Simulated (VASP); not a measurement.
A run of VASP 6.6.1:

INCAR

```
PREC = Accurate
ENCUT = 500
EDIFF = 1E-6
ISMEAR = 0
SIGMA = 0.15
LREAL = False
LASPH = True
NELM = 120
ALGO = Normal
ISIF = 2
LWAVE = False
LCHARG = False
GGA = PE
NBANDS = 38
GGA_COMPAT = False
```

The input KPOINTS:

```
regular mesh
0
Gamma
  4 4 1
```

The input POSCAR:

```
NbIn2Se3
1.0
    3.8145367289      0.0000000000      0.0000000000
   -1.9072683644      3.3034857109      0.0000000000
    0.0000000000      0.0000000000     11.6314467578
Nb In Se
1 2 3
Direct
    0.0000000000      0.0000000000      0.0000000000
    0.3333333333      0.6666666667      0.6610671408
    0.6666666667      0.3333333333      0.3389328592
    0.3333333333      0.6666666667      0.1321487169
    0.6666666667      0.3333333333      0.8678512831
    0.0000000000      0.0000000000      0.5000000000
```

Potentials or basis: VASP PAW PBE potentials, release 64 (Nb_sv, In_d, Se).

Command:

```sh
$ cat potpaw_PBE.64/Nb_sv/POTCAR potpaw_PBE.64/In_d/POTCAR potpaw_PBE.64/Se/POTCAR > POTCAR
$ mpirun -np 1 vasp_std > vasp.out
```

Hardware: 1 thread of Intel(R) Xeon(R) Processor (Emerald Rapids), on a shared host.

Problem. How long does it take, and how much memory?

Solution. Run time: 54 s on 1 thread of Intel(R) Xeon(R) Processor (Emerald Rapids), with other jobs on the host, peak memory 0.25 GiB. Counts: scf iterations 15, k points 4.
